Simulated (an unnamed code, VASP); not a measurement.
**One calculation of Si2As2O, two programs**

```
Si As O
1.0
    -2.00380    2.00380    4.88103
     2.00380   -2.00380    4.88103
     2.00380    2.00380   -4.88103
Si As O
2 2 1
Direct
  0.25000 0.75000 0.50000
  0.75000 0.25000 0.50000
  0.38016 0.38016 0.00000
  0.61984 0.61984 0.00000
  0.00000 0.00000 0.00000
```

Change from the starting cell: species swapped into the PrAs2Pd2 type (I4/mmm, No. 139).

Alike in both runs: task relaxation of cell and atoms; functional PBE; k mesh 6 × 6 × 6; occupations gaussian, width 0.1 eV; no spin polarisation.

|  | VASP | unnamed code |
| --- | --- | --- |
| version | VASP 6.6.1 | unnamed code |
| potentials or method | VASP PAW PBE potentials, release 64 (Si, As, O) | scalar-relativistic, plane waves, PAW |
| plane-wave cutoff (eV) | 600 | 420 |
| valence electrons in the cell | 24 | 44 |

|  | VASP | unnamed code | unnamed code less VASP |
| --- | --- | --- | --- |
| gap on the k mesh at the Fermi level, each at its own relaxed structure (eV) | none | none | - |
| relaxed volume (Å³/atom) | 15.97 | 17.22 | +1.250 |
| relaxed length of the cell vector where the two differ most in proportion (Å) | 6.874 | 4.877 | -1.9966 |

A gap of «none» marks a metal or a gap that the smearing closes. One of these differences is far larger than is usual between the two programs; its cause wasn't traced. VASP's potentials hold 24 valence electrons a cell and the unnamed code's 44, so a difference there can come from the potentials and not from the codes.

The k mesh is coarse, so the values compare programs but aren't converged.

Run times:

|  | VASP | unnamed code |
| --- | --- | --- |
| wall time | not given | 211 s |
| run on | 1 core | 1 thread |
| processor | Intel Xeon 6975P-C (Granite Rapids) | Intel Xeon at 2.5 GHz (Skylake/Cascade Lake) |
| launch command | `mpirun -np 1 vasp_std > vasp.out` | `dft run input.yaml --threads 1 --pin off --max-ram 2560MiB --backend cpu --events-out ev --progress --plain --runs-dir out` |

Each time is that of a single run on a shared host, so it is rough. The unnamed code's time covers its whole relaxation, of 22 steps. The unnamed code was a development build. These times show the scale of the cost.
